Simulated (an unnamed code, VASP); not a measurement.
# One calculation of Si2N, two programs

```
Si N
1.0
    -1.39711    2.36692    3.96121
     1.39711   -2.36692    3.96121
     1.39711    2.36692   -3.96121
Si N
4 2
Direct
  0.89157 0.21019 0.68138
  0.47119 0.78981 0.68138
  0.52881 0.21019 0.31862
  0.10843 0.78981 0.31862
  0.32903 0.00000 0.32903
  0.67097 0.00000 0.67097
```

Alike in both runs: task single point; functional PBE; k mesh 8 × 8 × 8; occupations gaussian, width 0.1 eV; collinear spin.

```csv
,VASP,unnamed code
version,VASP 6.6.1,unnamed code
potentials or method,"VASP PAW PBE potentials, release 64 (Si, N)","scalar-relativistic, plane waves, PAW"
plane-wave cutoff (eV),520,420
valence electrons in the cell,26,26
```

```csv
,VASP,unnamed code,unnamed code less VASP
gap on the k mesh at the Fermi level (eV),none,none,-
rms of the force components (eV/Å),7.852,7.852,-0.0008
net moment per atom (μB),0.00,0.00,0.000
```

Atom by atom the forces differ by 0.025 eV/Å (rms over components). A gap of «none» marks a metal or a gap that the smearing closes. The functional is the same, so the differences come from potentials, cutoffs and numerics. The unnamed code's warnings: seeded moment not kept.

Cost of the runs:

|  | VASP | unnamed code |
| --- | --- | --- |
| wall time | not given | 25 s |
| run on | 1 core | 1 thread |
| processor | Intel Xeon 8259CL | Arm Neoverse V2 |
| launch command | `mpirun -np 1 vasp_std > vasp.out` | `dft run input.yaml --threads 1 --pin off --max-ram 2560MiB --backend cpu --events-out ev --progress --plain --runs-dir out` |

Each time is that of a single run on a shared host, so it is rough. A time includes anything else that the run computed. The unnamed code was a development build. These times show the scale of the cost.
